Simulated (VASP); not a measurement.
A run of VASP 6.6.1:

INCAR

```
SYSTEM = TiO
  PREC = Accurate
  ENCUT = 600
  EDIFF = 1E-6
  ISMEAR = 0
  SIGMA = 0.1
  LREAL = .FALSE.
  LASPH = .TRUE.
  NELM = 120
  ALGO = Normal
  ISIF = 2
  LWAVE = .FALSE.
  LCHARG = .FALSE.
  GGA = CA
  NBANDS = 56
  GGA_COMPAT = .FALSE.
```

The input KPOINTS:

```
Automatic mesh
0
G
  6 6 4
  0 0 0
```

File POSCAR:

```
TiO
1.0
    4.5597388610     -2.0430277825      0.0041188906
    4.5597388610      2.0430277825      0.0041188906
   -1.7138681275      0.0000000000      5.4463199833
Ti O
5 5
Direct
    0.6529546207      0.6529546207      0.3236032535
    0.3470453793      0.3470453793      0.6763967465
    0.6662924003      0.6662924003      0.8322869584
    0.3337075997      0.3337075997      0.1677130416
    0.0000000000      0.0000000000      0.5000000000
    0.5000000000      0.5000000000      0.0000000000
    0.8313488709      0.8313488709      0.1688427305
    0.1686511291      0.1686511291      0.8311572695
    0.8313783332      0.8313783332      0.6584695665
    0.1686216668      0.1686216668      0.3415304335
```

Potentials or basis: VASP PAW LDA potentials, release 64 (Ti_sv, O).

Run with:

```console
$ cat potpaw_LDA.64/Ti_sv/POTCAR potpaw_LDA.64/O/POTCAR > POTCAR
$ mpirun -np 1 vasp_std > vasp.out
```

Hardware: 1 thread of Oxide Virtual Turin-like Processor, on a shared host.

Problem. Estimate the wall time of this run.

Solution. It took 12 min on 1 thread of Oxide Virtual Turin-like Processor, on a shared host, peak memory 0.33 GiB. Counts: scf iterations 17, k points 47.
